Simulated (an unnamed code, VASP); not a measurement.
# One calculation of SrTiO3, two programs

INCAR

```
SYSTEM = SrTiO3
PREC = Accurate
ENCUT = 520
EDIFF = 1E-6
ISMEAR = 0
SIGMA = 0.05
LREAL = .False.
LASPH = .True.
NELM = 80
ALGO = Normal
ISIF = 2
LWAVE = .False.
LCHARG = .False.
GGA = PS
NBANDS = 28
```

Contents of KPOINTS:

```
regular mesh
0
Gamma
  8 8 8
  0 0 0
```

File POSCAR:

```
SrTiO3
1.0
    3.9397591372      0.0000000000      0.0000000000
    0.0000000000      3.8424811338      0.0000000000
    0.0000000000      0.0000000000      3.8911201355
Sr Ti O
1 1 3
Direct
    0.0000000000      0.0000000000      0.0000000000
    0.5000000000      0.5000000000      0.5000000000
    0.0000000000      0.5000000000      0.5000000000
    0.5000000000      0.0000000000      0.5000000000
    0.5000000000      0.5000000000      0.0000000000
```

Input for the unnamed code:

```yaml
crystal:
  lattice:
    - [3.9397591372, 0.0, 0.0]
    - [0.0, 3.8424811338, 0.0]
    - [0.0, 0.0, 3.8911201355]
  atoms:
    - { symbol: Sr, position: [0.0, 0.0, 0.0] }
    - { symbol: Ti, position: [0.5, 0.5, 0.5] }
    - { symbol: O, position: [0.0, 0.5, 0.5] }
    - { symbol: O, position: [0.5, 0.0, 0.5] }
    - { symbol: O, position: [0.5, 0.5, 0.0] }
basis:
  ecutwfc: 420
kpoints:
  mp_grid: { grid: [8, 8, 8] }
hamiltonian:
  xc: pbesol
scf:
  occupations: { method: gaussian, width: 0.05 }
output:
  forces: true
  stress: true
  eigenvalues: true
  write_density: true
  write_potential: true
  elf: true
  volumetric_format: npy
```

Change from the starting cell: strain +0.0125 x Voigt [1, -1, 0, 0, 0, 0], atoms carried along.

Alike in both runs: task single point; functional PBEsol; k mesh 8 × 8 × 8; occupations gaussian, width 0.05 eV; no spin polarisation.

|  | VASP | unnamed code |
| --- | --- | --- |
| version | VASP 6.6.1 | unnamed code |
| potentials or method | VASP PAW PBE potentials, release 64 (Sr_sv, Ti_sv, O) | scalar-relativistic, plane waves, PAW |
| plane-wave cutoff (eV) | 520 | 420 |
| valence electrons in the cell | 40 | 40 |

```tsv
	VASP	unnamed code	unnamed code less VASP
gap on the k mesh at the Fermi level (eV)	1.77	1.80	+0.034
least direct gap on the mesh (eV)	2.14	2.16	+0.023
pressure (GPa)	0.8	0.2	-0.69
traceless stress, the component that is largest in VASP (GPa)	3.20	3.15	-0.045
```

VASP's potentials were made for PBE, not for PBEsol. The functional is the same, so the differences come from potentials, cutoffs and numerics.

Time and hardware:

- unnamed code: 14 s of wall time on 1 thread of an Arm Neoverse V1, started by `dft run input.yaml --threads 1 --pin off --max-ram 2560MiB --backend cpu --events-out ev --progress --plain --runs-dir out`.

Each time is that of a single run on a host shared with other jobs, which can slow it. A time includes anything else that the run computed. The unnamed code was a development build. These times show the scale of the cost.
